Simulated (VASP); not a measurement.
# CoSn (P6/mmm) in VASP: notebook

Runs on CoSn. Level: PBE. Tasks: single point.

All numbers are computed with VASP 6.6.1; they aren't measurements. Logs are shortened: lines on timing, memory, paths and dates and some standing lists are left out, and cuts for length are marked.

## Step 1: The cell of the first run

The structure is hexagonal, space group P6/mmm (No. 191). Conventional cell: a = 5.191 Å, b = 5.191 Å, c = 4.274 Å, α = 90.00°, β = 90.00°, γ = 120.00°. Co (site symmetry mmm) has 4 Co at 2.60 Å and 6 Sn at 2.60 to 2.61 Å within 3.4 Å. Sn (site symmetry -6m2) has 6 Co at 2.61 Å and 3 Sn at 3.00 Å within 3.4 Å. Sn (site symmetry 6/mmm) has 6 Co at 2.60 Å within 3.4 Å.

## Step 2: Single point, PBE (biaxial strain in the a-b plane: -2.0 %, then relaxed in part)

The input, INCAR:

```
SYSTEM = CoSn
PREC     = Accurate       ! precision mode
ENCUT    = 520            ! plane-wave cutoff, eV
EDIFF    = 1E-7           ! SCF threshold, eV
ISMEAR   = 0              ! smearing method
SIGMA    = 0.1            ! smearing width, eV
LREAL    = .False.        ! projectors in reciprocal space
LASPH    = .True.         ! aspherical terms in the spheres
NELM     = 60             ! most SCF steps
ALGO     = Fast           ! electronic algorithm
ISIF     = 2              ! what is computed and relaxed
LWAVE    = .False.        ! write WAVECAR
LCHARG   = .False.        ! write CHGCAR
GGA      = PE             ! functional
NBANDS   = 44             ! bands
```

The input, KPOINTS:

```
regular mesh
0
Gamma
  12 12 8
  0 0 0
```

The input, POSCAR:

```
CoSn
1.0
    5.1906533012      0.0000000000      0.0000000000
   -2.5953266506      4.4952376211      0.0000000000
    0.0000000000      0.0000000000      4.2741188138
Co Sn
3 3
Direct
    0.0000000000      0.5000000000      0.0000000000
    0.5000000000      0.5000000000      0.0000000000
    0.5000000000      0.0000000000      0.0000000000
    0.6666666667      0.3333333333      0.5000000000
    0.3333333333      0.6666666667      0.5000000000
    0.0000000000      0.0000000000      0.0000000000
```

Potentials or basis: VASP PAW PBE potentials, release 64 (Co, Sn_d).

On the command line:

```
$ cat potpaw_PBE.64/Co/POTCAR potpaw_PBE.64/Sn_d/POTCAR > POTCAR
$ mpirun -np 1 vasp_std > vasp.out
```

OUTCAR:

```text
SYSTEM = CoSn
   PREC = Accurate
   ENCUT = 520
   EDIFF = 1E-7
   ISMEAR = 0
   LREAL = .False.
   LASPH = .True.
   NELM = 60
   ISIF = 2
   GGA = PE

 ion  position               nearest neighbor table
   1  0.000  0.500  0.000-   2 2.60   2 2.60   6 2.60   6 2.60   3 2.60   3 2.60   5 2.61   5 2.61
                             4 2.61   4 2.61
   2  0.500  0.500  0.000-   1 2.60   1 2.60   6 2.60   3 2.60   3 2.60   6 2.60   5 2.61   5 2.61
                             4 2.61   4 2.61
   3  0.500  0.000  0.000-   6 2.60   6 2.60   1 2.60   2 2.60   2 2.60   1 2.60   5 2.61   5 2.61
                             4 2.61   4 2.61
   4  0.667  0.333  0.500-   1 2.61   1 2.61   3 2.61   3 2.61   2 2.61   2 2.61   5 3.00   5 3.00
                             5 3.00   6 3.68   6 3.68   6 3.68   6 3.68   6 3.68   6 3.68
   5  0.333  0.667  0.500-   1 2.61   1 2.61   3 2.61   3 2.61   2 2.61   2 2.61   4 3.00   4 3.00
                             4 3.00   6 3.68   6 3.68   6 3.68   6 3.68   6 3.68   6 3.68
   6  0.000  0.000  0.000-   3 2.60   3 2.60   1 2.60   1 2.60   2 2.60   2 2.60   5 3.68   4 3.68
                             5 3.68   4 3.68   4 3.68   5 3.68   5 3.68   4 3.68   5 3.68   5 3.68

  LATTYP: Found a hexagonal cell.
 ALAT       =     5.1906533012
 C/A-ratio  =     0.8234259862

  Lattice vectors:

 A1 = (   5.1906533012,   0.0000000000,   0.0000000000)
 A2 = (  -2.5953266506,   4.4952376211,   0.0000000000)
 A3 = (   0.0000000000,   0.0000000000,   4.2741188138)

Analysis of symmetry for initial positions (statically):
=====================================================================
 Subroutine PRICEL returns:
 Original cell was already a primitive cell.

 Routine SETGRP: Setting up the symmetry group for a
 hexagonal supercell.

 Subroutine GETGRP returns: Found 24 space group operations
 (whereof 24 operations were pure point group operations)
 out of a pool of 24 trial point group operations.

The static configuration has the point symmetry D_6h.

Analysis of symmetry for dynamics (positions and initial velocities):
=====================================================================
 Subroutine PRICEL returns:
 Original cell was already a primitive cell.

 Routine SETGRP: Setting up the symmetry group for a
 hexagonal supercell.

 Subroutine GETGRP returns: Found 24 space group operations
 (whereof 24 operations were pure point group operations)
 out of a pool of 24 trial point group operations.

The dynamic configuration has the point symmetry D_6h.

 Subroutine INISYM returns: Found 24 space group operations
 (whereof 24 operations are pure point group operations),
 and found     1 'primitive' translations

----------------------------------------------------------------------------------------

                                     Primitive cell

  volume of cell :      99.7290

  direct lattice vectors                    reciprocal lattice vectors
     5.190653301  0.000000000  0.000000000     0.192653977  0.111228825  0.000000000
    -2.595326651  4.495237621  0.000000000     0.000000000  0.222457651  0.000000000
     0.000000000  0.000000000  4.274118814     0.000000000  0.000000000  0.233966355

  length of vectors
     5.190653301  5.190653301  4.274118814     0.222457651  0.222457651  0.233966355

  position of ions in fractional coordinates (direct lattice)
     1.000000000  0.500000000  0.000000000
     0.500000000  0.500000000  0.000000000
     0.500000000  0.000000000  0.000000000
     0.666666667  0.333333333  0.500000000
     0.333333333  0.666666667  0.500000000
     0.000000000  0.000000000  0.000000000

  ion indices of the primitive-cell ions
   primitive index   ion index
                 1           1
                 2           2
                 3           3
                 4           4
                 5           5
                 6           6

----------------------------------------------------------------------------------------

 KPOINTS: regular mesh

Automatic generation of k-mesh.
 Grid dimensions read from file:
 generate k-points for:   12   12    8

 Generating k-lattice:

  Cartesian coordinates                     Fractional coordinates (reciprocal lattice)
     0.016054498  0.009269069  0.000000000     0.083333333  0.000000000  0.000000000
     0.000000000  0.018538138  0.000000000     0.000000000  0.083333333  0.000000000
     0.000000000  0.000000000  0.029245794     0.000000000  0.000000000  0.125000000

  Length of vectors
     0.018538138  0.018538138  0.029245794

  Shift w.r.t. Gamma in fractional coordinates (k-lattice)
     0.000000000  0.000000000  0.000000000

 Subroutine IBZKPT returns following result:
 ===========================================

 Found     95 irreducible k-points:

 Following reciprocal coordinates:
            Coordinates               Weight
  0.000000  0.000000  0.000000      1.000000
  0.083333  0.000000  0.000000      6.000000
  0.166667  0.000000  0.000000      6.000000
  0.250000  0.000000  0.000000      6.000000
  0.333333  0.000000  0.000000      6.000000
  0.416667  0.000000  0.000000      6.000000
[... 16 lines left out ...]
  0.250000  0.000000  0.125000     12.000000
  0.333333  0.000000  0.125000     12.000000
 [... further k-points ...]
   k-points           NKPTS =     95   k-points in BZ     NKDIM =     95   number of bands    NBANDS=     44
   number of dos      NEDOS =    301   number of ions     NIONS =      6
   total plane-waves  NPLWV =  51200
   dimension x,y,z NGX =    40 NGY =   40 NGZ =   32
   dimension x,y,z NGXF=    80 NGYF=   80 NGZF=   64
   ions per type =               3   3
   NGX,Y,Z   is equivalent  to a cutoff of  12.81, 12.81, 12.45 a.u.
   NGXF,Y,Z  is equivalent  to a cutoff of  25.62, 25.62, 24.89 a.u.
 SYSTEM =  CoSn
   PREC   = accura    normal or accurate (medium, high low for compatibility)
   ISTART =      0    job   : 0-new  1-cont  2-samecut
   ICHARG =      2    charge: 1-file 2-atom 10-const
   ISPIN  =      1    spin polarized calculation?
   LNONCOLLINEAR =      F non collinear calculations
   LSORBIT =      F    spin-orbit coupling
   LASPH  =      T    aspherical Exc in radial PAW
   ENCUT  =  520.0 eV  38.22 Ry    6.18 a.u.   9.65  9.65  7.95*2*pi/ulx,y,z
   NELM   =     60;   NELMIN=  2; NELMDL= -5     # of ELM steps
   EDIFF  = 0.1E-06   stopping-criterion for ELM
   LREAL  =      F    real-space projection
   EDIFFG = 0.1E-05   stopping-criterion for IOM
   NSW    =      0    number of steps for IOM
   IBRION =     -1    ionic relax: 0-MD 1-quasi-New 2-CG
   NFREE  =      0    steps in history (QN), initial steepest desc. (CG)
   ISIF   =      2    stress and relaxation
   ISYM   =      2    0-nonsym 1-usesym 2-fastsym
   POTIM  = 0.5000    time-step for ionic-motion
   TEBEG  =    0.0;   TEEND  =   0.0 temperature during run
   PSTRESS=    0.0 pullay stress
   NELECT =      69.0000    total number of electrons
   NUPDOWN=      -1.0000    fix difference up-down
   EMIN   =  10.00;   EMAX   =-10.00  energy-range for DOS
   EFERMI =   0.00;   METHOD = LEGACY
   ISMEAR =     0;   SIGMA  =   0.10  broadening in eV -4-tet -1-fermi 0-gaus
   EFERMI_NEDOS =   21; number of points for ismear=-14 and -15
   IALGO  =     68    algorithm
   IMIX   =      4    mixing-type and parameters
     AMIX     =   0.40;   BMIX     =  1.00
     AMIX_MAG =   1.60;   BMIX_MAG =  1.00
  volume/ion in A,a.u.               =      16.62       112.17
  Fermi-wavevector in a.u.,A,eV,Ry     =   1.447941  2.736211 28.525053  2.096532
  Thomas-Fermi vector in A             =   2.565838
   LORBIT       =      0    0 simple, 1 ext, 2 COOP (PROOUT), +10 PAW based schemes
   GGA     = PE    functional components
   LHFCALC =     F    Hartree Fock is set to
   AEXX    =    0.0000 exact exchange contribution
   IVDW    =     0    specifies the selected vdW correction
   LEPSILON=     F    determine dielectric tensor
   LRPA    =     F    only Hartree local field effects (RPA)
 non-spin polarized calculation
 RMM-DIIS sequential band-by-band and
 Gauss-broadening in eV      SIGMA  =   0.10
  energy-cutoff  :      520.00
  volume of cell :       99.73
 maximum number of plane-waves:      2716
 NGX is ok and might be reduce to    40
   NGX = 19   NGY = 19   NGZ = 15

 number of electron      69.0000007 magnetization

 Free energy of the ion-electron system (eV)
  ---------------------------------------------------
  ext. energy  EPLUGINS =         0.00000000
  ---------------------------------------------------
  free energy    TOTEN  =       -33.18091050 eV

  energy without entropy =      -33.16265720  energy(sigma->0) =      -33.17178385

 E-fermi :  10.1671     XC(G=0): -11.8607

 val. band max:       10.1531671460   @ k =   0.0000   0.0000   0.5000
 cond. band min:      10.1749047688   @ k =   0.5000   0.0000   0.2500
 fundamental gap:      0.0217376228
 Fermi energy:        10.1671289373

 k-point     1 :       0.0000    0.0000    0.0000
  band No.  band energies     occupation
      1     -11.3133      2.00000
      2     -11.2600      2.00000
      3     -11.2600      2.00000
      4     -11.1985      2.00000
      5     -11.1985      2.00000
      6     -11.1555      2.00000
[... 36 lines left out ...]
     43      16.0147      0.00000
     44      16.6563      0.00000

 k-point     2 :       0.0833    0.0000    0.0000
  band No.  band energies     occupation
      1     -11.3125      2.00000
      2     -11.2670      2.00000
      3     -11.2640      2.00000
      4     -11.2008      2.00000
      5     -11.1999      2.00000
      6     -11.1649      2.00000
[... 36 lines left out ...]
     43      15.8743      0.00000
     44      15.9194      0.00000

 k-point     3 :       0.1667    0.0000    0.0000
  band No.  band energies     occupation
      1     -11.3103      2.00000
      2     -11.2835      2.00000
      3     -11.2751      2.00000
      4     -11.2062      2.00000
      5     -11.2018      2.00000
      6     -11.1756      2.00000
[... 36 lines left out ...]
     43      15.2050      0.00000
     44      15.6695      0.00000

 k-point     4 :       0.2500    0.0000    0.0000
  band No.  band energies     occupation
      1     -11.3077      2.00000
      2     -11.3018      2.00000
      3     -11.2894      2.00000
      4     -11.2125      2.00000
      5     -11.2011      2.00000
      6     -11.1811      2.00000
[... 882 lines left out ...]
     43      15.0469      0.00000
     44      16.4888      0.00000

 k-point    23 :       0.2500    0.0000    0.1250
  band No.  band energies     occupation
      1     -11.3055      2.00000
      2     -11.3025      2.00000
      3     -11.2901      2.00000
      4     -11.2104      2.00000
      5     -11.2010      2.00000
      6     -11.1781      2.00000
[... 36 lines left out ...]
     43      14.9226      0.00000
     44      16.7335      0.00000

 k-point    24 :       0.3333    0.0000    0.1250
  band No.  band energies     occupation
      1     -11.3179      2.00000
      2     -11.3076      2.00000
      3     -11.2986      2.00000
      4     -11.2150      2.00000
      5     -11.1972      2.00000
      6     -11.1807      2.00000
[... 36 lines left out ...]
     43      15.0580      0.00000
     44      16.5500      0.00000

 [... further k-points ...]
[... 5 lines left out ...]
  --------------------------------------------------------------------------------------
  -------------------------------------------------------------------------------------
  Total        3.9476175      3.9476175     -0.0779273      0.0000000      0.0000000      0.0000000
  in kB       63.4197290     63.4197290     -1.2519269      0.0000000      0.0000000      0.0000000
  external PRESSURE =      41.8625104 kB  Pullay stress =       0.0000000 kB

 VOLUME and BASIS-vectors are now :
 -----------------------------------------------------------------------------
  energy-cutoff  :      520.00
  volume of cell :       99.73
      direct lattice vectors                 reciprocal lattice vectors
     5.190653301  0.000000000  0.000000000     0.192653977  0.111228825  0.000000000
    -2.595326651  4.495237621  0.000000000     0.000000000  0.222457651  0.000000000
     0.000000000  0.000000000  4.274118814     0.000000000  0.000000000  0.233966355

 POSITION                                       TOTAL-FORCE (eV/Angst)
 -----------------------------------------------------------------------------------
     -1.29766      2.24762      0.00000         0.000000      0.000000      0.000000
      1.29766      2.24762      0.00000         0.000000      0.000000      0.000000
      2.59533      0.00000      0.00000         0.000000      0.000000      0.000000
      2.59533      1.49841      2.13706         0.000000      0.000000     -0.000000
     -0.00000      2.99683      2.13706        -0.000000      0.000000      0.000000
      0.00000      0.00000      0.00000         0.000000      0.000000      0.000000
 -----------------------------------------------------------------------------------
    total drift:                               -0.000000      0.000000     -0.000000

  FREE ENERGIE OF THE ION-ELECTRON SYSTEM (eV)
  ---------------------------------------------------
  free  energy   TOTEN  =       -33.1809104963 eV

  energy  without entropy=      -33.1626572012  energy(sigma->0) =      -33.17178385
```

Wall time 5.7 min (1 thread of Intel Xeon 6975P-C (Granite Rapids), shared host); peak memory 0.45 GiB.

What came out:

- Free energy: -33.1809 eV
- Pressure: 4.2 GPa
- Band gap on the k mesh: zero (an odd number of electrons rules out a gap without spin polarisation)

Caveat: the cell differs from its parent crystal (biaxial strain in the a-b plane: -2.0 %, then relaxed in part); the cell stands under pressure; spin-orbit coupling is left out, which moves the levels of the heavy elements; the run has no spin polarisation.

[end of part 1 of 2]
